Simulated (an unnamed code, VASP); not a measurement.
Two plane-wave programs on BaBi

```
Ba Bi
1.0
     0.00000    4.18984    4.18984
     4.18984    0.00000    4.18984
     4.18984    4.18984    0.00000
Ba Bi
2 2
Direct
  0.50000 0.50000 0.50000
  0.75000 0.75000 0.75000
  0.00000 0.00000 0.00000
  0.25000 0.25000 0.25000
```

Alike in both runs: task relaxation of cell and atoms; functional PBE; k mesh 10 × 10 × 10; occupations gaussian, width 0.1 eV; no spin polarisation.

|  | VASP | unnamed code |
| --- | --- | --- |
| version | VASP 6.6.1 | unnamed code |
| potentials or method | VASP PAW PBE potentials, release 64 (Ba_sv, Bi_d) | scalar-relativistic, plane waves, PAW |
| plane-wave cutoff (eV) | 600 | 420 |
| valence electrons in the cell | 50 | 50 |

|  | VASP | unnamed code | unnamed code less VASP |
| --- | --- | --- | --- |
| gap on the k mesh at the Fermi level, each at its own relaxed structure (eV) | none | none | - |
| relaxed volume (Å³/atom) | 38.84 | 38.35 | -0.490 |
| relaxed length of the cell vector where the two differ most in proportion (Å) | 6.034 | 6.009 | -0.0255 |

A gap of «none» marks a metal or a gap that the smearing closes.

Spin-orbit coupling is off throughout.

Time and hardware:

|  | VASP | unnamed code |
| --- | --- | --- |
| wall time | not given | 52 s |
| run on | 1 core | 1 thread |
| processor | Intel Xeon 8259CL | Arm Neoverse V2 |
| launch command | `mpirun -np 1 vasp_std > vasp.out` | `dft run input.yaml --threads 1 --pin off --max-ram 2560MiB --backend cpu --events-out ev --progress --plain --runs-dir out` |

Each run was timed once on a host shared with other jobs, which can slow it. The unnamed code's time covers its whole relaxation, of 4 steps. The unnamed code was a development build. These times show the scale of the cost.
